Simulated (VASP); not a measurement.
# YRu2Pt2 (I4/mmm) in VASP: further runs

Runs on YRu2Pt2. Level: r2SCAN. Tasks: single point.

All numbers are computed with VASP 6.6.1; they aren't measurements. Logs are shortened: lines on timing, memory, paths and dates and some standing lists are left out, and cuts for length are marked.

## (1) The cell of the first run

Symmetry: I4/mmm, No. 139, tetragonal system. Conventional cell: a = 4.115 Å, b = 4.115 Å, c = 9.444 Å, α = 90.00°, β = 90.00°, γ = 90.00°. Y (site symmetry 4/mmm) has 8 Ru at 3.13 Å and 10 Pt at 3.14 to 3.54 Å and 4 Y at 4.12 Å within 4.2 Å. Ru (site symmetry -4m2) has 4 Pt at 2.37 Å and 4 Ru at 2.91 Å and 4 Y at 3.13 Å within 3.2 Å. Within 3.2 Å of Pt (site symmetry 4mm) lie 1 Pt at 2.36 Å and 4 Ru at 2.37 Å and 4 Y at 3.14 Å.

## (2) Single point, r2SCAN

POSCAR

```
YRu2Pt2
1.0
    0.0000000000      4.1152010000      0.0000000000
    4.1152010000      0.0000000000      0.0000000000
    2.0576010000      2.0576010000     -4.7220790000
Y Ru Pt
1 2 2
Direct
    0.0000000000      0.0000000000      0.0000000000
    0.7500000000      0.2500000000      0.5000000000
    0.2500000000      0.7500000000      0.5000000000
    0.3750000000      0.3750000000      0.2500000000
    0.6250000000      0.6250000000      0.7500000000
```

INCAR.step1

```
ALGO = Normal ; EDIFF = 1E-5
ENCUT = 550 ; GGA = PE
GGA_COMPAT = F ; ISMEAR = -1
LASPH = T ; LCHARG = F
LREAL = F ; LWAVE = T
NBANDS = 38 ; NELM = 120
PREC = Accurate ; SIGMA = 0.1
```

INCAR.step2

```
ALGO = Normal ; EDIFF = 1E-6
ENCUT = 550 ; GGA_COMPAT = F
ISIF = 2 ; ISMEAR = -1
ISTART = 1 ; LASPH = T
LCHARG = F ; LMIXTAU = T
LREAL = F ; LWAVE = F
METAGGA = R2SCAN ; NBANDS = 38
NELM = 120 ; PREC = Accurate
SIGMA = 0.1
```

KPOINTS

```
k-points
0
Gamma
  5 5 5
```

Potentials or basis: VASP PAW PBE potentials, release 64 (Y_sv, Ru_pv, Pt).

Run with:

```console
$ cat potpaw_PBE.64/Y_sv/POTCAR potpaw_PBE.64/Ru_pv/POTCAR potpaw_PBE.64/Pt/POTCAR > POTCAR
$ cp INCAR.step1 INCAR
$ mpirun -np 1 vasp_std > vasp.out
$ cp INCAR.step2 INCAR
$ mpirun -np 1 vasp_std > vasp.out
```

OUTCAR:

```text
EDIFF = 1E-6
   ENCUT = 550
   ISIF = 2
   ISMEAR = -1
   ISTART = 1
   LASPH = T
   LREAL = F
   METAGGA = R2SCAN
   NELM = 120
   PREC = Accurate

 ion  position               nearest neighbor table
   1  0.000  0.000  0.000-   2 3.13   3 3.13   2 3.13   3 3.13   2 3.13   3 3.13   2 3.13   3 3.13
                             5 3.14   4 3.14   4 3.14   5 3.14   4 3.14   5 3.14   5 3.14   4 3.14
   2  0.750  0.250  0.500-   4 2.37   5 2.37   5 2.37   4 2.37   3 2.91   3 2.91   3 2.91   3 2.91
                             1 3.13   1 3.13   1 3.13   1 3.13
   3  0.250  0.750  0.500-   4 2.37   5 2.37   5 2.37   4 2.37   2 2.91   2 2.91   2 2.91   2 2.91
                             1 3.13   1 3.13   1 3.13   1 3.13
   4  0.375  0.375  0.250-   5 2.36   3 2.37   2 2.37   3 2.37   2 2.37   1 3.14   1 3.14   1 3.14
                             1 3.14   1 3.54
   5  0.625  0.625  0.750-   4 2.36   2 2.37   3 2.37   3 2.37   2 2.37   1 3.14   1 3.14   1 3.14
                             1 3.14   1 3.54

  LATTYP: Found a body centered tetragonal cell.
 ALAT       =     4.1152010000
 C/A-ratio  =     2.2949445240

  Lattice vectors:

 A1 = (  -2.0576010000,   2.0576000000,   4.7220790000)
 A2 = (   2.0576000000,  -2.0576010000,   4.7220790000)
 A3 = (   2.0576010000,   2.0576010000,  -4.7220790000)

Analysis of symmetry for initial positions (statically):
=====================================================================
 Subroutine PRICEL returns:
 Original cell was already a primitive cell.

 Routine SETGRP: Setting up the symmetry group for a
 body centered tetragonal supercell.

 Subroutine GETGRP returns: Found 16 space group operations
 (whereof 16 operations were pure point group operations)
 out of a pool of 16 trial point group operations.

The static configuration has the point symmetry D_4h.

Analysis of symmetry for dynamics (positions and initial velocities):
=====================================================================
 Subroutine PRICEL returns:
 Original cell was already a primitive cell.

 Routine SETGRP: Setting up the symmetry group for a
 body centered tetragonal supercell.

 Subroutine GETGRP returns: Found 16 space group operations
 (whereof 16 operations were pure point group operations)
 out of a pool of 16 trial point group operations.

The dynamic configuration has the point symmetry D_4h.

 Subroutine INISYM returns: Found 16 space group operations
 (whereof 16 operations are pure point group operations),
 and found     1 'primitive' translations

----------------------------------------------------------------------------------------

                                     Primitive cell

  volume of cell :      79.9678

  direct lattice vectors                    reciprocal lattice vectors
     0.000000000  4.115201000  0.000000000     0.000000000  0.243001496  0.105885590
     4.115201000  0.000000000  0.000000000     0.243001496  0.000000000  0.105885590
     2.057601000  2.057601000 -4.722079000     0.000000000  0.000000000 -0.211771129

  length of vectors
     4.115201000  4.115201000  5.546663306     0.265068831  0.265068831  0.211771129

  position of ions in fractional coordinates (direct lattice)
     0.000000000  0.000000000  0.000000000
     0.750000000  0.250000000  0.500000000
     0.250000000  0.750000000  0.500000000
     0.375000000  0.375000000  0.250000000
     0.625000000  0.625000000  0.750000000

  ion indices of the primitive-cell ions
   primitive index   ion index
                 1           1
                 2           2
                 3           3
                 4           4
                 5           5

----------------------------------------------------------------------------------------

 KPOINTS: k-points

Automatic generation of k-mesh.
 Grid dimensions read from file:
 generate k-points for:    5    5    5

 Generating k-lattice:

  Cartesian coordinates                     Fractional coordinates (reciprocal lattice)
     0.000000000  0.048600299  0.021177118     0.200000000  0.000000000  0.000000000
     0.048600299  0.000000000  0.021177118     0.000000000  0.200000000  0.000000000
     0.000000000  0.000000000 -0.042354226     0.000000000  0.000000000  0.200000000

  Length of vectors
     0.053013766  0.053013766  0.042354226

  Shift w.r.t. Gamma in fractional coordinates (k-lattice)
     0.000000000  0.000000000  0.000000000

 Subroutine IBZKPT returns following result:
 ===========================================

 Found     18 irreducible k-points:

 Following reciprocal coordinates:
            Coordinates               Weight
  0.000000  0.000000  0.000000      1.000000
  0.200000  0.000000  0.000000      8.000000
  0.400000  0.000000  0.000000      8.000000
  0.200000  0.200000  0.000000      8.000000
  0.400000  0.200000 -0.000000     16.000000
 -0.400000  0.200000  0.000000     16.000000
[... 10 lines left out ...]
  0.000000  0.000000  0.400000      2.000000
 -0.200000  0.000000  0.400000      4.000000
   k-points           NKPTS =     18   k-points in BZ     NKDIM =     18   number of bands    NBANDS=     38
   number of dos      NEDOS =    301   number of ions     NIONS =      5
   total plane-waves  NPLWV =  43008
   dimension x,y,z NGX =    32 NGY =   32 NGZ =   42
   dimension x,y,z NGXF=    64 NGYF=   64 NGZF=   84
   ions per type =               1   2   2
   NGX,Y,Z   is equivalent  to a cutoff of  12.93, 12.93, 12.59 a.u.
   NGXF,Y,Z  is equivalent  to a cutoff of  25.85, 25.85, 25.18 a.u.
 SYSTEM =  unknown system
   PREC   = accura    normal or accurate (medium, high low for compatibility)
   ISTART =      1    job   : 0-new  1-cont  2-samecut
   ICHARG =      0    charge: 1-file 2-atom 10-const
   ISPIN  =      1    spin polarized calculation?
   LNONCOLLINEAR =      F non collinear calculations
   LSORBIT =      F    spin-orbit coupling
   LASPH  =      T    aspherical Exc in radial PAW
   ENCUT  =  550.0 eV  40.42 Ry    6.36 a.u.   7.87  7.87 10.61*2*pi/ulx,y,z
   NELM   =    120;   NELMIN=  2; NELMDL=  0     # of ELM steps
   EDIFF  = 0.1E-05   stopping-criterion for ELM
   LREAL  =      F    real-space projection
   EDIFFG = 0.1E-04   stopping-criterion for IOM
   NSW    =      0    number of steps for IOM
   IBRION =     -1    ionic relax: 0-MD 1-quasi-New 2-CG
   NFREE  =      0    steps in history (QN), initial steepest desc. (CG)
   ISIF   =      2    stress and relaxation
   ISYM   =      2    0-nonsym 1-usesym 2-fastsym
   POTIM  = 0.5000    time-step for ionic-motion
   TEBEG  =    0.0;   TEEND  =   0.0 temperature during run
   PSTRESS=    0.0 pullay stress
   NELECT =      59.0000    total number of electrons
   NUPDOWN=      -1.0000    fix difference up-down
   EMIN   =  10.00;   EMAX   =-10.00  energy-range for DOS
   EFERMI =   0.00;   METHOD = LEGACY
   ISMEAR =    -1;   SIGMA  =   0.10  broadening in eV -4-tet -1-fermi 0-gaus
   EFERMI_NEDOS =   21; number of points for ismear=-14 and -15
   IALGO  =     38    algorithm
   IMIX   =      4    mixing-type and parameters
     AMIX     =   0.40;   BMIX     =  1.00
     AMIX_MAG =   1.60;   BMIX_MAG =  1.00
  volume/ion in A,a.u.               =      15.99       107.93
  Fermi-wavevector in a.u.,A,eV,Ry     =   1.479291  2.795455 29.773668  2.188303
  Thomas-Fermi vector in A             =   2.593467
   LORBIT       =      0    0 simple, 1 ext, 2 COOP (PROOUT), +10 PAW based schemes
   METAGGA = R2SCAN    functional components
   LHFCALC =     F    Hartree Fock is set to
   AEXX    =    0.0000 exact exchange contribution
   IVDW    =     0    specifies the selected vdW correction
   LEPSILON=     F    determine dielectric tensor
   LRPA    =     F    only Hartree local field effects (RPA)
 non-spin polarized calculation
  energy-cutoff  :      550.00
  volume of cell :       79.97
 maximum number of plane-waves:      2359
   NGX = 15   NGY = 15   NGZ = 21

 number of electron      58.9999995 magnetization

 Free energy of the ion-electron system (eV)
  ---------------------------------------------------
  ext. energy  EPLUGINS =         0.00000000
  ---------------------------------------------------
  free energy    TOTEN  =      -172.57694867 eV

  energy without entropy =     -172.40557199  energy(sigma->0) =     -172.49126033

 E-fermi :  10.5029     XC(G=0): -13.8978

 val. band max:       10.4611387509   @ k =  -0.4000   0.0000   0.2000
 cond. band min:      10.5180913137   @ k =   0.4000   0.2000  -0.0000
 fundamental gap:      0.0569525628
 Fermi energy:        10.5029152144

 k-point     1 :       0.0000    0.0000    0.0000
  band No.  band energies     occupation
      1     -33.9327      2.00000
      2     -33.9327      2.00000
      3     -33.7260      2.00000
      4     -33.6753      2.00000
      5     -33.6730      2.00000
      6     -33.6730      2.00000
[... 30 lines left out ...]
     37      15.0528      0.00000
     38      18.2070      0.00000

 k-point     2 :       0.2000    0.0000    0.0000
  band No.  band energies     occupation
      1     -33.9126      2.00000
      2     -33.9085      2.00000
      3     -33.7231      2.00000
      4     -33.7071      2.00000
      5     -33.6985      2.00000
      6     -33.6752      2.00000
[... 30 lines left out ...]
     37      14.6691      0.00000
     38      16.6129      0.00000

 k-point     3 :       0.4000    0.0000    0.0000
  band No.  band energies     occupation
      1     -33.8571      2.00000
      2     -33.8446      2.00000
      3     -33.7814      2.00000
      4     -33.7644      2.00000
      5     -33.7077      2.00000
      6     -33.6858      2.00000
[... 30 lines left out ...]
     37      14.9773      0.00000
     38      15.2621      0.00000

 k-point     4 :       0.2000    0.2000    0.0000
  band No.  band energies     occupation
      1     -33.9462      2.00000
      2     -33.8404      2.00000
      3     -33.7812      2.00000
      4     -33.7216      2.00000
      5     -33.6830      2.00000
      6     -33.6635      2.00000
[... 30 lines left out ...]
     37      14.6807      0.00000
     38      16.7682      0.00000
[... 457 lines left out ...]
      4     -33.7397      2.00000
      5     -33.6827      2.00000
      6     -33.6633      2.00000
[... 30 lines left out ...]
     37      15.0730      0.00000
     38      15.3724      0.00000

 k-point    17 :       0.0000    0.0000    0.4000
  band No.  band energies     occupation
      1     -33.9329      2.00000
      2     -33.9329      2.00000
      3     -33.7692      2.00000
      4     -33.6746      2.00000
      5     -33.6729      2.00000
      6     -33.6729      2.00000
[... 30 lines left out ...]
     37      14.9926      0.00000
     38      15.5296      0.00000

 k-point    18 :      -0.2000    0.0000    0.4000
  band No.  band energies     occupation
      1     -33.9145      2.00000
      2     -33.9087      2.00000
      3     -33.7572      2.00000
      4     -33.7039      2.00000
      5     -33.6983      2.00000
      6     -33.6745      2.00000
[... 30 lines left out ...]
     37      15.0631      0.00000
     38      15.1344      0.00000

------------------------ aborting loop because EDIFF is reached ----------------------------------------

  FORCE on cell =-STRESS in cart. coord.  units (eV):
  Direction    XX          YY          ZZ          XY          YZ          ZX
  --------------------------------------------------------------------------------------
  -------------------------------------------------------------------------------------
  Total       22.1953248     22.1953248     24.6682859      0.0000000     -0.0000026     -0.0000026
  in kB      444.6893547    444.6893547    494.2358023      0.0000000     -0.0000523     -0.0000523
  external PRESSURE =     461.2048373 kB  Pullay stress =       0.0000000 kB

 VOLUME and BASIS-vectors are now :
 -----------------------------------------------------------------------------
  energy-cutoff  :      550.00
  volume of cell :       79.97
      direct lattice vectors                 reciprocal lattice vectors
     0.000000000  4.115201000  0.000000000     0.000000000  0.243001496  0.105885590
     4.115201000  0.000000000  0.000000000     0.243001496  0.000000000  0.105885590
     2.057601000  2.057601000 -4.722079000     0.000000000  0.000000000 -0.211771129

 POSITION                                       TOTAL-FORCE (eV/Angst)
 -----------------------------------------------------------------------------------
      0.00000      0.00000      0.00000         0.000000     -0.000000      0.000000
      2.05760      4.11520     -2.36104        -0.000000     -0.000000      0.000000
      4.11520      2.05760     -2.36104         0.000000      0.000000     -0.000000
      2.05760      2.05760     -1.18052        -0.000000     -0.000000      2.964716
      4.11520      4.11520     -3.54156         0.000000      0.000000     -2.964716
 -----------------------------------------------------------------------------------
    total drift:                               -0.000000     -0.000000      0.000000

  FREE ENERGIE OF THE ION-ELECTRON SYSTEM (eV)
  ---------------------------------------------------
  free  energy   TOTEN  =      -172.5769486692 eV

  energy  without entropy=     -172.4055719860  energy(sigma->0) =     -172.49126033
```

It took 3 min on 1 thread of Intel Xeon (Emerald Rapids), shared host; peak memory 0.26 GiB.

Results:

| Item | Value |
| --- | --- |
| Free energy | -172.5769 eV |
| Pressure | 46.1 GPa |
| Largest force | 2.965 eV/Å |
| Band gap on the k mesh | zero (an odd number of electrons rules out a gap without spin polarisation) |

Forces on the atoms (eV/Å):
```
Y    0.000  0.000  0.000
Ru   0.000  0.000  0.000
Ru   0.000  0.000  0.000
Pt   0.000  0.000  2.965
Pt   0.000  0.000 -2.965
```

Levels at points of the mesh, in eV from the Fermi level:
| k point | band 28 | band 29 | band 30 | band 31 | band 32 | band 33 |
| --- | --- | --- | --- | --- | --- | --- |
| (0.00, 0.00, 0.00) | -1.18 | -0.67 | -0.44 | 0.76 | 1.32 | 1.67 |

Caveat: the cell stands under pressure; the PAW data sets were made with another functional, which shifts forces and pressure a little; spin-orbit coupling is left out, which moves the levels of the heavy elements.

## (3) Single point, r2SCAN

POSCAR is that of step 2.

INCAR.step1

```
ALGO     = Normal         # electronic algorithm
EDIFF    = 1E-5           # SCF threshold, eV
ENCUT    = 550            # plane-wave cutoff, eV
GGA      = PE             # functional
GGA_COMPAT= False        
ISMEAR   = -5             # smearing method
LASPH    = True           # aspherical terms in the spheres
LCHARG   = False          # write CHGCAR
LREAL    = False          # projectors in reciprocal space
LWAVE    = True           # write WAVECAR
NBANDS   = 38             # bands
NELM     = 120            # most SCF steps
PREC     = Accurate       # precision mode
SIGMA    = 0.1            # smearing width, eV
```

INCAR.step2

```
ALGO     = Normal         # electronic algorithm
EDIFF    = 1E-6           # SCF threshold, eV
ENCUT    = 550            # plane-wave cutoff, eV
GGA_COMPAT= False        
ISIF     = 2              # what is computed and relaxed
ISMEAR   = -5             # smearing method
ISTART   = 1            
LASPH    = True           # aspherical terms in the spheres
LCHARG   = False          # write CHGCAR
LMIXTAU  = True         
LREAL    = False          # projectors in reciprocal space
LWAVE    = False          # write WAVECAR
METAGGA  = R2SCAN         # meta-GGA
NBANDS   = 38             # bands
NELM     = 120            # most SCF steps
PREC     = Accurate       # precision mode
SIGMA    = 0.1            # smearing width, eV
```

KPOINTS is that of step 2.

Potentials or basis: VASP PAW PBE potentials, release 64 (Y_sv, Ru_pv, Pt).

Run with:

```console
$ cat potpaw_PBE.64/Y_sv/POTCAR potpaw_PBE.64/Ru_pv/POTCAR potpaw_PBE.64/Pt/POTCAR > POTCAR
$ cp INCAR.step1 INCAR
$ mpirun -np 1 vasp_std > vasp.out
$ cp INCAR.step2 INCAR
$ mpirun -np 1 vasp_std > vasp.out
```

Run time: 4 min. Hardware: 1 thread of Intel Xeon (Emerald Rapids), shared host; peak memory 0.26 GiB.

The run converged. Its results:

```
Free energy            : -172.4903 eV
Pressure               : 45.9 GPa
Largest force          : 2.921 eV/Å
Band gap on the k mesh : zero (an odd number of electrons rules out a gap without spin polarisation)
```

Forces on the atoms (eV/Å):
```
Y    0.000  0.000  0.000
Ru   0.000  0.000  0.000
Ru   0.000  0.000  0.000
Pt   0.000  0.000  2.921
Pt   0.000  0.000 -2.921
```

Stress tensor (GPa, compression positive):
```
44.46  0.00  0.00
 0.00 44.46  0.00
 0.00  0.00 48.81
```

Levels at points of the mesh, in eV from the Fermi level:
| k point | band 28 | band 29 | band 30 | band 31 | band 32 | band 33 |
| --- | --- | --- | --- | --- | --- | --- |
| (0.00, 0.00, 0.00) | -1.17 | -0.67 | -0.44 | 0.76 | 1.33 | 1.67 |

Caveat: the cell stands under pressure; the PAW data sets were made with another functional, which shifts forces and pressure a little; spin-orbit coupling is left out, which moves the levels of the heavy elements; tetrahedron occupations give inexact forces and stress in metals.

The gap in the log of VASP goes by the Fermi energy; the results here count the filled bands.